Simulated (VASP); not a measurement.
# SnS2 (P-3m1) in VASP: single point with HSE06

Aim: the single point of SnS2 with HSE06.

All numbers are computed with VASP 6.6.1; they aren't measurements. Logs are shortened: lines on timing, memory, paths and dates and some standing lists are left out, and cuts for length are marked.

### 1 The cell of the first run

The structure is trigonal, space group P-3m1 (No. 164). The conventional cell has a = 3.716 Å, b = 3.716 Å, c = 5.888 Å, α = 90.00°, β = 90.00°, γ = 120.00°. Within 3.4 Å of Sn (site symmetry -3m) lie 6 S at 2.59 Å. S (site symmetry 3m) has 3 Sn at 2.59 Å within 3.4 Å.

### 2 Single point, HSE06 (epitaxial xy strain +1.5%)

POSCAR reads:

```
SnS2
1.0
    3.7156661309      0.0000000000      0.0000000000
   -1.8578330654      3.2178612614      0.0000000000
    0.0000000000      0.0000000000      5.8881846138
Sn S
1 2
Direct
    0.0000000000      0.0000000000      0.0000000000
    0.3333333333      0.6666666667      0.2454537324
    0.6666666667      0.3333333333      0.7545462676
```

INCAR.step1 reads:

```
PREC = Accurate ; ENCUT = 400
EDIFF = 1E-5 ; ISMEAR = 0
SIGMA = 0.01 ; LREAL = False
LASPH = True ; NELM = 120
ALGO = Normal ; ISIF = 2
LWAVE = True ; GGA = PE
NBANDS = 20 ; GGA_COMPAT = False
KPAR = 4
```

INCAR.step2 reads:

```
PREC = Accurate ; ENCUT = 400
EDIFF = 1E-6 ; ISMEAR = 0
SIGMA = 0.01 ; LREAL = False
LASPH = True ; NELM = 120
ALGO = Normal ; ISIF = 2
LWAVE = False ; LCHARG = True
GGA = PE ; LHFCALC = True
HFSCREEN = 0.2079 ; PRECFOCK = Normal
LVHAR = True ; ISTART = 1
NBANDS = 20 ; GGA_COMPAT = False
KPAR = 4
```

KPOINTS reads:

```
Automatic mesh
0
Gamma
  6 6 4
```

Potentials or basis: VASP PAW PBE potentials, release 64 (Sn_d, S).

Launch:

```
cat potpaw_PBE.64/Sn_d/POTCAR potpaw_PBE.64/S/POTCAR > POTCAR
cp INCAR.step1 INCAR
mpirun -np 4 vasp_std > vasp.out
cp INCAR.step2 INCAR
mpirun -np 4 vasp_std > vasp.out
```

OUTCAR:

```text
PREC = Accurate
   ENCUT = 400
   EDIFF = 1E-6
   ISMEAR = 0
   LREAL = False
   LASPH = True
   NELM = 120
   ISIF = 2
   GGA = PE
   LHFCALC = True
   HFSCREEN = 0.2079
   PRECFOCK = Normal
   ISTART = 1

 ion  position               nearest neighbor table
   1  0.000  0.000  0.000-   2 2.59   3 2.59   3 2.59   2 2.59   3 2.59   2 2.59
   2  0.333  0.667  0.245-   1 2.59   1 2.59   1 2.59
   3  0.667  0.333  0.755-   1 2.59   1 2.59   1 2.59

  LATTYP: Found a hexagonal cell.
 ALAT       =     3.7156661309
 C/A-ratio  =     1.5846915213

  Lattice vectors:

 A1 = (   3.7156661309,   0.0000000000,   0.0000000000)
 A2 = (  -1.8578330654,   3.2178612614,   0.0000000000)
 A3 = (   0.0000000000,   0.0000000000,   5.8881846138)

Analysis of symmetry for initial positions (statically):
=====================================================================
 Subroutine PRICEL returns:
 Original cell was already a primitive cell.

 Routine SETGRP: Setting up the symmetry group for a
 hexagonal supercell.

 Subroutine GETGRP returns: Found 12 space group operations
 (whereof 12 operations were pure point group operations)
 out of a pool of 24 trial point group operations.

The static configuration has the point symmetry D_3d.

Analysis of symmetry for dynamics (positions and initial velocities):
=====================================================================
 Subroutine PRICEL returns:
 Original cell was already a primitive cell.

 Routine SETGRP: Setting up the symmetry group for a
 hexagonal supercell.

 Subroutine GETGRP returns: Found 12 space group operations
 (whereof 12 operations were pure point group operations)
 out of a pool of 24 trial point group operations.

The dynamic configuration has the point symmetry D_3d.

 Subroutine INISYM returns: Found 12 space group operations
 (whereof 12 operations are pure point group operations),
 and found     1 'primitive' translations

----------------------------------------------------------------------------------------

                                     Primitive cell

  volume of cell :      70.4021

  direct lattice vectors                    reciprocal lattice vectors
     3.715666131  0.000000000  0.000000000     0.269130747  0.155382709  0.000000000
    -1.857833065  3.217861261  0.000000000     0.000000000  0.310765418  0.000000000
     0.000000000  0.000000000  5.888184614     0.000000000  0.000000000  0.169831632

  length of vectors
     3.715666131  3.715666131  5.888184614     0.310765418  0.310765418  0.169831632

  position of ions in fractional coordinates (direct lattice)
     0.000000000  0.000000000  0.000000000
     0.333333333  0.666666667  0.245453732
     0.666666667  0.333333333  0.754546268

  ion indices of the primitive-cell ions
   primitive index   ion index
                 1           1
                 2           2
                 3           3

----------------------------------------------------------------------------------------

 KPOINTS: Automatic mesh

Automatic generation of k-mesh.
 Grid dimensions read from file:
 generate k-points for:    6    6    4

 Generating k-lattice:

  Cartesian coordinates                     Fractional coordinates (reciprocal lattice)
     0.044855124  0.025897118  0.000000000     0.166666667  0.000000000  0.000000000
     0.000000000  0.051794236  0.000000000     0.000000000  0.166666667  0.000000000
     0.000000000  0.000000000  0.042457908     0.000000000  0.000000000  0.250000000

  Length of vectors
     0.051794236  0.051794236  0.042457908

  Shift w.r.t. Gamma in fractional coordinates (k-lattice)
     0.000000000  0.000000000  0.000000000

 Subroutine IBZKPT returns following result:
 ===========================================

 Found     24 irreducible k-points:

 Following reciprocal coordinates:
            Coordinates               Weight
  0.000000  0.000000  0.000000      1.000000
  0.166667 -0.000000  0.000000      6.000000
  0.333333 -0.000000  0.000000      6.000000
  0.500000 -0.000000  0.000000      3.000000
  0.166667  0.166667  0.000000      6.000000
  0.333333  0.166667  0.000000     12.000000
[... 16 lines left out ...]
  0.333333  0.166667  0.500000     12.000000
  0.333333  0.333333  0.500000      2.000000
   k-points           NKPTS =     24   k-points in BZ     NKDIM =    144   number of bands    NBANDS=     20
   number of dos      NEDOS =    301   number of ions     NIONS =      3
   total plane-waves  NPLWV =  23040
   dimension x,y,z NGX =    24 NGY =   24 NGZ =   40
   dimension x,y,z NGXF=    48 NGYF=   48 NGZF=   80
   ions per type =               1   2
   NGX,Y,Z   is equivalent  to a cutoff of  10.74, 10.74, 11.29 a.u.
   NGXF,Y,Z  is equivalent  to a cutoff of  21.48, 21.48, 22.59 a.u.
 SYSTEM =  unknown system
   PREC   = accura    normal or accurate (medium, high low for compatibility)
   ISTART =      1    job   : 0-new  1-cont  2-samecut
   ICHARG =      0    charge: 1-file 2-atom 10-const
   ISPIN  =      1    spin polarized calculation?
   LNONCOLLINEAR =      F non collinear calculations
   LSORBIT =      F    spin-orbit coupling
   LASPH  =      T    aspherical Exc in radial PAW
   ENCUT  =  400.0 eV  29.40 Ry    5.42 a.u.   6.06  6.06  9.60*2*pi/ulx,y,z
   NELM   =    120;   NELMIN=  2; NELMDL=  0     # of ELM steps
   EDIFF  = 0.1E-05   stopping-criterion for ELM
   LREAL  =      F    real-space projection
   EDIFFG = 0.1E-04   stopping-criterion for IOM
   NSW    =      0    number of steps for IOM
   IBRION =     -1    ionic relax: 0-MD 1-quasi-New 2-CG
   NFREE  =      0    steps in history (QN), initial steepest desc. (CG)
   ISIF   =      2    stress and relaxation
   ISYM   =      3    0-nonsym 1-usesym 2-fastsym
   POTIM  = 0.5000    time-step for ionic-motion
   TEBEG  =    0.0;   TEEND  =   0.0 temperature during run
   PSTRESS=    0.0 pullay stress
   NELECT =      26.0000    total number of electrons
   NUPDOWN=      -1.0000    fix difference up-down
   EMIN   =  10.00;   EMAX   =-10.00  energy-range for DOS
   EFERMI =   0.00;   METHOD = LEGACY
   ISMEAR =     0;   SIGMA  =   0.01  broadening in eV -4-tet -1-fermi 0-gaus
   EFERMI_NEDOS =   21; number of points for ismear=-14 and -15
   IALGO  =     38    algorithm
   IMIX   =      1    mixing-type and parameters
     AMIX     =   0.40;   BMIX     =  1.00
     AMIX_MAG =   1.60;   BMIX_MAG =  1.00
  volume/ion in A,a.u.               =      23.47       158.37
  Fermi-wavevector in a.u.,A,eV,Ry     =   1.174548  2.219574 18.770097  1.379563
  Thomas-Fermi vector in A             =   2.310943
   LORBIT       =      0    0 simple, 1 ext, 2 COOP (PROOUT), +10 PAW based schemes
   GGA     = PE    functional components
   LHFCALC =     T    Hartree Fock is set to
   PRECFOCK=normal    Normal, Fast or Accurate (Low or Medium for compatibility)
   ENCUT4O =  -1.0   cutoff for four orbital integrals eV
   NKREDX  =     1    reduce k-point grid by
   NKREDY  =     1    reduce k-point grid by
   NKREDZ  =     1    reduce k-point grid by
   AEXX    =    0.2500 exact exchange contribution
   HFSCREEN=    0.2079 screening length (either q_TF or 0.3 A-1)
   HFSCREENC=   0.2079 screening length for correlation (either q_TF or 0.3 A-1)
   ENCUTFOCK=  -1.0 apply spherical cutoff to Coloumb kernel
   IVDW    =     0    specifies the selected vdW correction
   LEPSILON=     F    determine dielectric tensor
   LRPA    =     F    only Hartree local field effects (RPA)
 non-spin polarized calculation
 Gauss-broadening in eV      SIGMA  =   0.01
  energy-cutoff  :      400.00
  volume of cell :       70.40
 maximum number of plane-waves:      1302
  NGX = 20; NGY = 20; NGZ = 30

 number of electron      26.0000005 magnetization

 Free energy of the ion-electron system (eV)
  ---------------------------------------------------
  ext. energy  EPLUGINS =         0.00000000
  ---------------------------------------------------
  free energy    TOTEN  =       -16.17313444 eV

  energy without entropy =      -16.17313444  energy(sigma->0) =      -16.17313444

 E-fermi :   3.8764     XC(G=0):  -7.8392

 val. band max:        3.7473191161   @ k =   0.0000   0.0000   0.0000
 cond. band min:       5.9467829248   @ k =   0.5000  -0.0000   0.2500
 fundamental gap:      2.1994638087
 Fermi energy:         3.8764066105

 k-point     1 :       0.0000    0.0000    0.0000
  band No.  band energies     occupation
      1     -19.2128      2.00000
      2     -19.2128      2.00000
      3     -19.1626      2.00000
      4     -19.1343      2.00000
      5     -19.1343      2.00000
      6     -11.2758      2.00000
[... 12 lines left out ...]
     19      14.2516      0.00000
     20      14.2516      0.00000

 k-point     2 :       0.1667   -0.0000    0.0000
  band No.  band energies     occupation
      1     -19.2317      2.00000
      2     -19.2039      2.00000
      3     -19.1535      2.00000
      4     -19.1387      2.00000
      5     -19.1291      2.00000
      6     -10.9602      2.00000
[... 12 lines left out ...]
     19      13.7917      0.00000
     20      14.5442      0.00000

 k-point     3 :       0.3333   -0.0000    0.0000
  band No.  band energies     occupation
      1     -19.2719      2.00000
      2     -19.1943      2.00000
      3     -19.1575      2.00000
      4     -19.1228      2.00000
      5     -19.1101      2.00000
      6     -10.1063      2.00000
[... 12 lines left out ...]
     19      13.9818      0.00000
     20      15.2234      0.00000

 k-point     4 :       0.5000   -0.0000    0.0000
  band No.  band energies     occupation
      1     -19.2924      2.00000
      2     -19.1928      2.00000
      3     -19.1631      2.00000
      4     -19.1108      2.00000
      5     -19.0971      2.00000
      6      -9.3443      2.00000
[... 429 lines left out ...]
 k-point    23 :       0.3333    0.1667    0.5000
  band No.  band energies     occupation
      1     -19.2735      2.00000
      2     -19.2085      2.00000
      3     -19.1507      2.00000
      4     -19.1205      2.00000
      5     -19.1040      2.00000
      6      -9.3229      2.00000
[... 12 lines left out ...]
     19      14.1004      0.00000
     20      14.9301      0.00000

 k-point    24 :       0.3333    0.3333    0.5000
  band No.  band energies     occupation
      1     -19.2439      2.00000
      2     -19.2439      2.00000
      3     -19.1262      2.00000
      4     -19.1262      2.00000
      5     -19.1179      2.00000
      6      -8.7565      2.00000
[... 12 lines left out ...]
     19      14.2939      0.00000
     20      14.3026      0.00000

------------------------ aborting loop because EDIFF is reached ----------------------------------------

  FORCE on cell =-STRESS in cart. coord.  units (eV):
  Direction    XX          YY          ZZ          XY          YZ          ZX
  --------------------------------------------------------------------------------------
  -------------------------------------------------------------------------------------
  Total       -1.1419012     -1.1419012     -0.1009975     -0.0000000      0.0000000      0.0000000
  in kB      -25.9868541    -25.9868541     -2.2984527     -0.0000000      0.0000000      0.0000000
  external PRESSURE =     -18.0907203 kB  Pullay stress =       0.0000000 kB

 VOLUME and BASIS-vectors are now :
 -----------------------------------------------------------------------------
  energy-cutoff  :      400.00
  volume of cell :       70.40
      direct lattice vectors                 reciprocal lattice vectors
     3.715666131  0.000000000  0.000000000     0.269130747  0.155382709  0.000000000
    -1.857833065  3.217861261  0.000000000     0.000000000  0.310765418  0.000000000
     0.000000000  0.000000000  5.888184614     0.000000000  0.000000000  0.169831632

 POSITION                                       TOTAL-FORCE (eV/Angst)
 -----------------------------------------------------------------------------------
      0.00000      0.00000      0.00000        -0.000000      0.000000      0.000000
     -0.00000      2.14524      1.44528         0.000000      0.000000     -0.277373
      1.85783      1.07262      4.44291        -0.000000     -0.000000      0.277373
 -----------------------------------------------------------------------------------
    total drift:                               -0.000001      0.000001     -0.000000

  FREE ENERGIE OF THE ION-ELECTRON SYSTEM (eV)
  ---------------------------------------------------
  free  energy   TOTEN  =       -16.1731344384 eV

  energy  without entropy=      -16.1731344384  energy(sigma->0) =      -16.17313444
```

It took 22 min on 4 MPI ranks of Oxide Virtual Turin-like, shared host; peak memory 0.25 GiB.

What came out:

```
Free energy            : -16.1731 eV
Pressure               : -1.8 GPa
Largest force          : 0.277 eV/Å
Band gap on the k mesh : 2.20 eV (least direct gap 2.52 eV)
```

Forces in eV/Å, atoms in the order of the input:
```
Sn   0.000  0.000  0.000
S    0.000  0.000 -0.277
S    0.000  0.000  0.277
```

Levels at points of the mesh, in eV from the valence-band top:
| k point | band 9 | band 10 | band 11 | band 12 | band 13 | band 14 | band 15 | band 16 | band 17 | band 18 |
| --- | --- | --- | --- | --- | --- | --- | --- | --- | --- | --- |
| (0.00, 0.00, 0.00) | -0.85 | -0.85 | -0.52 | -0.52 | 0.00 | 2.52 | 4.32 | 6.28 | 6.28 | 10.13 |
| (0.50, 0.00, 0.00) | -4.63 | -2.86 | -2.86 | -1.01 | -0.37 | 2.37 | 5.38 | 6.99 | 7.22 | 8.98 |
| (0.00, 0.00, 0.50) | -1.91 | -0.93 | -0.93 | -0.39 | -0.39 | 3.64 | 4.40 | 6.00 | 6.00 | 9.93 |
| (0.50, 0.00, 0.50) | -5.10 | -2.70 | -1.92 | -0.80 | -0.72 | 2.27 | 5.64 | 6.74 | 7.48 | 8.07 |

Caveat: the cell differs from its parent crystal (epitaxial xy strain +1.5%); the PAW data sets were made with another functional, which shifts forces and pressure a little; spin-orbit coupling is left out, which moves the levels of the heavy elements; this functional lacks dispersion, which binds layers or chains, so the pressure and a relaxed spacing across them are unreliable.
